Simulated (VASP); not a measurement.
Write the native input for VASP 6.6.1 that does the following.

```yaml
Task: single point
Functional: r2SCAN
Potentials_or_basis: VASP PAW PBE potentials, release 64 (Cu, I)
Cutoff: 520 eV
k_mesh: 6 × 6 × 6
Occupations: gaussian, width 0.01 eV
Spin: no spin polarisation
Dipole_correction: no
Further_INCAR_settings: ALGO = Normal; EDIFF = 1e-07; NBANDS = 16
```

CuI:

```
CELL_PARAMETERS angstrom
2.89576 2.89576 0.00000
-2.89576 2.89576 0.00000
0.00000 2.89576 2.89576
ATOMIC_POSITIONS crystal
Cu 0.75000 0.25000 0.50000
I 0.00000 0.00000 0.00000
```

The input as run:

POSCAR

```
CuI
1.0
    2.8957560265      2.8957560265      0.0000000000
   -2.8957560265      2.8957560265      0.0000000000
    0.0000000000      2.8957560265      2.8957560265
Cu I
1 1
Direct
    0.7500000000      0.2500000000      0.5000000000
    0.0000000000      0.0000000000      0.0000000000
```

INCAR.step1

```
PREC = Accurate
ENCUT = 520
ISMEAR = 0
SIGMA = 0.01
LREAL = False
LASPH = True
NELM = 80
NBANDS = 16
GGA = PE
ALGO = Normal
EDIFF = 1E-4
LWAVE = True
LCHARG = False
```

INCAR.step2

```
PREC = Accurate
ENCUT = 520
EDIFF = 1E-7
ISMEAR = 0
SIGMA = 0.01
LREAL = False
LASPH = True
NELM = 80
ALGO = Normal
ISIF = 2
LWAVE = False
LCHARG = True
METAGGA = R2SCAN
LMIXTAU = True
LELF = True
LVHAR = True
NBANDS = 16
ISTART = 1
```

KPOINTS

```
Automatic mesh
0
Gamma
  6 6 6
```

Potentials or basis: VASP PAW PBE potentials, release 64 (Cu, I).

The run is started by

```console
$ cat potpaw_PBE.64/Cu/POTCAR potpaw_PBE.64/I/POTCAR > POTCAR
$ cp INCAR.step1 INCAR
$ mpirun -np 1 vasp_std > vasp.out
$ cp INCAR.step2 INCAR
$ mpirun -np 1 vasp_std > vasp.out
```

Results of the run:

- Pressure: 6.9 GPa
- Band gap on the k mesh: 2.06 eV

Caveat: the cell stands under pressure; the PAW data sets were made with another functional, which shifts forces and pressure a little; spin-orbit coupling is left out, which moves the levels of the heavy elements.

Wall time 40 s on 1 thread of Intel Xeon 8481C, on a shared host, peak memory 0.18 GiB.
